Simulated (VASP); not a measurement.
Set up this calculation in VASP 6.6.1, as the native input.

| Property | Result |
| --- | --- |
| Task | single point |
| Functional | PBE |
| Potentials or basis | VASP PAW PBE potentials, release 64 (Sn_d, O) |
| Cutoff | 520 eV |
| k mesh | 3 × 3 × 3 |
| Occupations | gaussian, width 0.1 eV |
| Spin | no spin polarisation |
| Dipole correction | no |
| Further INCAR settings | ALGO = Normal; EDIFF = 1e-07; NBANDS = 65 |

The structure of Sn3O2 lies in POSCAR:

```
Sn3O2
1.0
    2.8128468912      1.6239979098      7.1527758278
   -2.8128468912      1.6239979098      7.1527758278
    0.0000000000     -3.2479958197      7.1527758278
Sn O
6 4
Direct
    0.0828122048      0.4171877952      0.7500000000
    0.7500000000      0.0828122048      0.4171877952
    0.4171877952      0.7500000000      0.0828122048
    0.9171877952      0.5828122048      0.2500000000
    0.2500000000      0.9171877952      0.5828122048
    0.5828122048      0.2500000000      0.9171877952
    0.8104957645      0.8104957645      0.8104957645
    0.6895042355      0.6895042355      0.6895042355
    0.1895042355      0.1895042355      0.1895042355
    0.3104957645      0.3104957645      0.3104957645
```

The input as run:

INCAR

```
PREC = Accurate
ENCUT = 520
EDIFF = 1E-7
ISMEAR = 0
SIGMA = 0.1
LREAL = False
LASPH = True
NELM = 60
ALGO = Normal
ISIF = 2
LWAVE = False
LCHARG = True
GGA = PE
LELF = True
LVHAR = True
NBANDS = 65
```

KPOINTS

```
regular mesh
0
Gamma
  3 3 3
```

Potentials or basis: VASP PAW PBE potentials, release 64 (Sn_d, O).

Launch:

```sh
$ cat potpaw_PBE.64/Sn_d/POTCAR potpaw_PBE.64/O/POTCAR > POTCAR
$ mpirun -np 1 vasp_std > vasp.out
```

Results of the run:

```yaml
Pressure: 0.1 GPa
Largest_force: 0.040 eV/Å
Band_gap_on_the_k_mesh: zero (bands 54 and 55 overlap by 0.69 eV)
```

Caveat: the k points lie up to 0.44 Å⁻¹ apart, too coarse for converged energies and pressures of a metal; semilocal functionals underestimate gaps, and a narrow one can read as zero; spin-orbit coupling is left out, which moves the levels of the heavy elements.

Run time: 110 s on 1 thread of Intel(R) Xeon(R) 6975P-C (Granite Rapids) (shared host), peak memory 0.48 GiB.
